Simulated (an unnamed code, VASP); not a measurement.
**Two plane-wave programs on Ba**

```xyz
4
Lattice="6.6248 0.0000 0.0000 -3.3124 5.7373 0.0000 0.0000 0.0000 6.7466" Properties=species:S:1:pos:R:3 pbc="T T T"
Ba    0.0000    0.0000    1.6867
Ba    0.0000    0.0000    5.0600
Ba    0.0000    3.8249    5.0600
Ba    3.3124    1.9124    1.6867
```

Alike in both runs: functional PBE; k mesh 3 × 3 × 4; occupations gaussian, width 0.1 eV; no spin polarisation.

The unnamed code relaxed the structure, and its values are those at the end. VASP's run is a single point on that final structure, the one shown.

|  | VASP | unnamed code |
| --- | --- | --- |
| version | VASP 6.6.1 | unnamed code |
| potentials or method | VASP PAW PBE potentials, release 64 (Ba_sv) | scalar-relativistic, plane waves, PAW |
| plane-wave cutoff (eV) | 520 | 420 |
| valence electrons in the cell | 40 | 40 |

```tsv
	VASP	unnamed code	unnamed code less VASP
gap on the k mesh at the Fermi level (eV)	none	none	-
pressure (GPa)	0.2	0.1	-0.15
```

A gap of «none» marks a metal or a gap that the smearing closes. With one functional, cell and mesh, what is left measures potentials, basis and numerics.

The k mesh is coarse, so the values compare programs but aren't converged. Spin-orbit coupling is off throughout.
